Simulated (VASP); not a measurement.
Write the native input for VASP 6.6.1 that does the following.

| Quantity | Value |
| --- | --- |
| Task | relaxation of cell and atoms |
| Functional | LDA |
| Potentials or basis | VASP PAW LDA potentials, release 64 (Ti_sv, C, O) |
| Cutoff | 600 eV |
| k mesh | 6 × 6 × 6 |
| Occupations | fermi-dirac, width 0.05 eV |
| Spin | no spin polarisation |
| Dipole correction | no |
| Further INCAR settings | ALGO = Normal; EDIFF = 1e-06; IBRION = 2; EDIFFG = -0.03; NSW = 60; ISIF = 3 |

The structure of TiCO3 lies in POSCAR:

```
TiCO3
1.0
    4.4128399300      0.0000000000      0.0000000000
   -2.2064194700      3.8216321500      0.0000000000
    0.0000000000     -2.5477517900      4.2408899500
Ti C O
2 2 6
Direct
    0.0000000000      0.0000000000      0.0000000000
    0.5000000000      0.0000000000      0.5000000000
    0.2500000000      0.5000000000      0.7500000000
    0.7500000000      0.5000000000      0.2500000000
    0.5387000000      0.5000000000      0.7500000000
    0.2500000000      0.7887000000      0.7500000000
    0.9613000000      0.2113000000      0.7500000000
    0.4613000000      0.5000000000      0.2500000000
    0.7500000000      0.2113000000      0.2500000000
    0.0387000000      0.7887000000      0.2500000000
```

One way to write it, as run:

INCAR

```
SYSTEM = TiCO3
PREC = Accurate
ENCUT = 600
EDIFF = 1E-6
ISMEAR = -1
SIGMA = 0.05
LREAL = .False.
LASPH = .True.
NELM = 60
ALGO = Normal
ISIF = 3
LWAVE = .False.
LCHARG = .False.
GGA = CA
IBRION = 2
NSW = 60
EDIFFG = -0.03
```

KPOINTS

```
regular mesh
0
Gamma
  6 6 6
  0 0 0
```

Potentials or basis: VASP PAW LDA potentials, release 64 (Ti_sv, C, O).

Command:

```bash
$ cat potpaw_LDA.64/Ti_sv/POTCAR potpaw_LDA.64/C/POTCAR potpaw_LDA.64/O/POTCAR > POTCAR
$ mpirun -np 1 vasp_std > vasp.out
```

It gave:

The relaxed volume is 8.79 Å³/atom. The relaxed cell is a = 4.734 Å, b = 4.734 Å, c = 5.290 Å, α = 116.58°, β = 90.00°, γ = 120.00°. The space group after relaxing (to 0.1 Å) is R-3c (No. 167). The energy gained by relaxing is 280.5 meV/atom and the ionic steps are 10. The pressure after relaxing is 0.0 GPa. The largest force after relaxing is 0.026 eV/Å and the band gap on the k mesh is zero (bands 34 and 35 overlap by 0.27 eV).

Caveat: the volume moved by over 15 % at a fixed basis, so the end points are rough; semilocal functionals often make such compounds metallic where correlation or magnetic order opens a gap, which also shifts bond lengths.

It took 16 min on 1 thread of Intel(R) Xeon(R) Platinum 8259CL CPU @ 2.50GHz (Skylake/Cascade Lake), with other jobs on the host, peak memory 0.25 GiB.
